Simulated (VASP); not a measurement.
Crystal: WS2.

```
CELL_PARAMETERS angstrom
3.02115 0.00000 0.00000
-1.51058 2.61640 0.00000
0.00000 0.00000 11.42376
ATOMIC_POSITIONS crystal
W 0.33333 0.66667 0.74975
W 0.66667 0.33333 0.25025
S 0.33333 0.66667 0.11252
S 0.66667 0.33333 0.61202
S 0.33333 0.66667 0.38798
S 0.66667 0.33333 0.88748
```

This cell differs from its parent crystal: equal strain along all axes, cell held: -3.0 %.

```yaml
Program: VASP 6.6.1
Task: relaxation of the atoms
Functional: PBEsol
Dispersion: D3(BJ)
Potentials_or_basis: VASP PAW PBE potentials, release 64 (W_sv, S)
Cutoff: 520 eV
k_mesh: 12 × 12 × 4
Occupations: gaussian, width 0.02 eV
Spin: no spin polarisation
```

At the start: pressure 14.0 GPa; volume 15.05 Å³/atom.

**Question.** How do energy, volume and symmetry change on relaxing?

**Answer.** Over 3 steps the energy falls by 5.0 meV/atom at a fixed cell; space group P6_3/mmc (No. 194, to 0.1 Å) before and after.

Step by step:
| step | energy change (eV) | largest force (eV/Å) | pressure (GPa) |
| --- | --- | --- | --- |
| 1 | 0.0000 | 0.6161 | 13.98 |
| 2 | -0.0289 | 0.1176 | 9.99 |
| 3 | -0.0299 | 0.0075 | 10.60 |

Final structure:
```xyz
6
Lattice="3.0212 0.0000 0.0000 -1.5106 2.6164 0.0000 0.0000 0.0000 11.4238" Properties=species:S:1:pos:R:3 pbc="T T T"
W     0.0000    1.7443    8.5652
W     1.5106    0.8721    2.8585
S     0.0000    1.7443    1.2604
S     1.5106    0.8721    6.9671
S     0.0000    1.7443    4.4567
S     1.5106    0.8721   10.1634
```

Caveat: the cell differs from its parent crystal (equal strain along all axes, cell held: -3.0 %); the PAW data sets were made with another functional, which shifts forces and pressure a little.

Cost: the PBEsol+D3(BJ) relaxation behind this (6 atoms in its input) took 93 s on 2 MPI ranks of Intel Xeon 6975P-C (Granite Rapids). Command: `mpirun -np 2 vasp_std > vasp.out`. The host was shared, so the time is rough.
